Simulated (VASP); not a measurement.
## Si: single point with r2SCAN

The system is Si.

```
CELL_PARAMETERS angstrom
0.00000 2.49823 2.82409
2.49823 0.00000 2.82409
2.49823 2.49823 0.00000
ATOMIC_POSITIONS crystal
Si 0.50000 0.50000 0.50000
Si 0.75000 0.75000 0.75000
```

This cell differs from its parent crystal: strain -0.080 along x and y, +0.040 along z.

```yaml
Program: VASP 6.6.1
Task: single point
Functional: r2SCAN
Potentials_or_basis: VASP PAW PBE potentials, release 64 (Si)
Cutoff: 550 eV
k_mesh: 10 × 10 × 10
Occupations: gaussian, width 0.05 eV
Spin: no spin polarisation
Dipole_correction: no
Further_INCAR_settings: ALGO = Normal; EDIFF = 1e-06; NBANDS = 11
```

* Pressure: 16.1 GPa
* Band gap on the k mesh: zero (bands 4 and 5 overlap by 0.22 eV)

Stress tensor (GPa, compression positive):
```
21.23  0.00  0.00
 0.00 21.23  0.00
 0.00  0.00  5.69
```

Levels at points of the mesh, in eV from the Fermi level:
| k point | band 2 | band 3 | band 4 | band 5 | band 6 | band 7 |
| --- | --- | --- | --- | --- | --- | --- |
| (0.00, 0.00, 0.00) | -1.05 | 0.09 | 0.09 | 2.44 | 2.44 | 2.86 |
| (0.50, 0.00, 0.00) | -8.24 | -2.43 | -0.91 | 1.20 | 3.58 | 3.82 |
| (0.50, 0.50, 0.00) | -9.51 | -2.89 | -2.89 | 1.12 | 1.12 | 11.29 |
| (0.50, 0.00, 0.50) | -8.60 | -3.99 | -3.99 | 0.01 | 0.01 | 9.91 |

It took 2.6 min on 1 thread of Intel Xeon 8481C (shared host), peak memory 0.18 GiB.

Caveat: the cell differs from its parent crystal (strain -0.080 along x and y, +0.040 along z); the stress differs along the axes, from 6 to 21 GPa; semilocal functionals underestimate gaps, and a narrow one can read as zero; the PAW data sets were made with another functional, which shifts forces and pressure a little.
